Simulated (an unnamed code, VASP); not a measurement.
HfO2: VASP beside the unnamed code

```xyz
6
Lattice="3.5816 0.0000 0.0000 0.0000 3.5816 0.0000 0.0000 0.0000 5.2061" Properties=species:S:1:pos:R:3 pbc="T T T"
Hf    0.0000    0.0000    0.0000
Hf    1.7908    1.7908    2.6031
O     0.0000    1.7908    1.0267
O     1.7908    0.0000    1.5764
O     1.7908    0.0000    4.1794
O     0.0000    1.7908    3.6297
```

Alike in both runs: task single point; functional r2SCAN; k mesh 8 × 8 × 5; occupations fermi-dirac, width 0.05 eV; no spin polarisation.

|  | VASP | unnamed code |
| --- | --- | --- |
| version | VASP 6.6.1 | unnamed code |
| potentials or method | VASP PAW PBE potentials, release 64 (Hf_pv, O) | unnamed-code PAW |
| plane-wave cutoff (eV) | 520 | 500 |
| valence electrons in the cell | 44 | 76 |

```tsv
	VASP	unnamed code	unnamed code less VASP
gap on the k mesh at the Fermi level (eV)	5.22	5.24	+0.022
least direct gap on the mesh (eV)	5.28	5.30	+0.016
pressure (GPa)	-4.7	-1.2	+3.57
traceless stress, the component that is largest in VASP (GPa)	0.20	0.04	-0.158
rms of the force components (eV/Å)	0.054	0.022	-0.0320
```

VASP's potentials were made for PBE, not for r2SCAN. Atom by atom the forces differ by 0.032 eV/Å (rms over components). With one functional, cell and mesh, what is left measures potentials, basis and numerics. VASP's potentials hold 44 valence electrons a cell and the unnamed code's 76, so a difference there can come from the potentials and not from the codes.

Neither program's run includes spin-orbit coupling. Noted on the unnamed code's run: odd divisions of the mesh miss points on the zone boundary, where band edges often lie, so the gap on the mesh can be too wide.

Cost of the runs:

|  | VASP | unnamed code |
| --- | --- | --- |
| wall time | not given | 12 s |
| run on | 1 core | 1 thread |
| processor | AMD EPYC 9R45 (Zen 5) | Intel Xeon at 2.3 GHz |
| launch command | `mpirun -np 1 vasp_std > vasp.out` | `dft run input.yaml --threads 1 --pin off --max-ram 3584MiB --backend cpu --events-out ev --progress --plain --runs-dir out` |

Each run was timed once on a shared host, so it is rough. A time includes anything else that the run computed. The unnamed code was a development build.
